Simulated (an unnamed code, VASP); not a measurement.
**One calculation of Na, two programs**

```
Na
1.0
     3.62098    0.00000    0.00000
    -1.81049    3.13586    0.00000
     0.00000    0.00000    5.89817
Na
2
Cartesian
  -0.4667 2.0906 1.1838
  2.2772 1.0453 4.7143
```

Change from the starting cell: mode 4 frozen in at -0.467 Å and mode 6 at -0.291 Å (largest displacements).

Alike in both runs: task single point; functional LDA; k mesh 15 × 15 × 8; occupations gaussian, width 0.15 eV; no spin polarisation.

|  | VASP | unnamed code |
| --- | --- | --- |
| version | VASP 6.6.1 | unnamed code |
| potentials or method | VASP PAW LDA potentials, release 64 (Na_pv) | scalar-relativistic, plane waves, PAW |
| plane-wave cutoff (eV) | 520 | 520 |
| valence electrons in the cell | 14 | 18 |

The unnamed code gave:

```
gap on the k mesh at the Fermi level (eV)                     : none
pressure (GPa)                                                : 0.9
traceless stress, the component that is largest in VASP (GPa) : 1.20
rms of the force components (eV/Å)                            : 0.401
```

Q: Estimate VASP's values.

A: gap on the k mesh at the Fermi level (eV): none; pressure (GPa): 0.8; traceless stress, the component that is largest in VASP (GPa): 1.21; rms of the force components (eV/Å): 0.402.

LDA's correlation is that of Perdew and Zunger in VASP and of Perdew and Wang (1992) in the unnamed code. Atom by atom the forces differ by 0.001 eV/Å (rms over components). A gap of «none» marks a metal or a gap that the smearing closes. VASP's potentials hold 14 valence electrons a cell and the unnamed code's 18, so a difference there can come from the potentials and not from the codes.

Time and hardware:

- unnamed code: 71 s of wall time on 1 thread of an Arm Neoverse N1, started by `dft run input.yaml --threads 1 --pin off --max-ram 2048MiB --backend cpu --events-out ev --progress --plain --runs-dir out`.

Each time is that of a single run on a shared host, so it is rough. A time includes anything else that the run computed. The unnamed code was a development build.
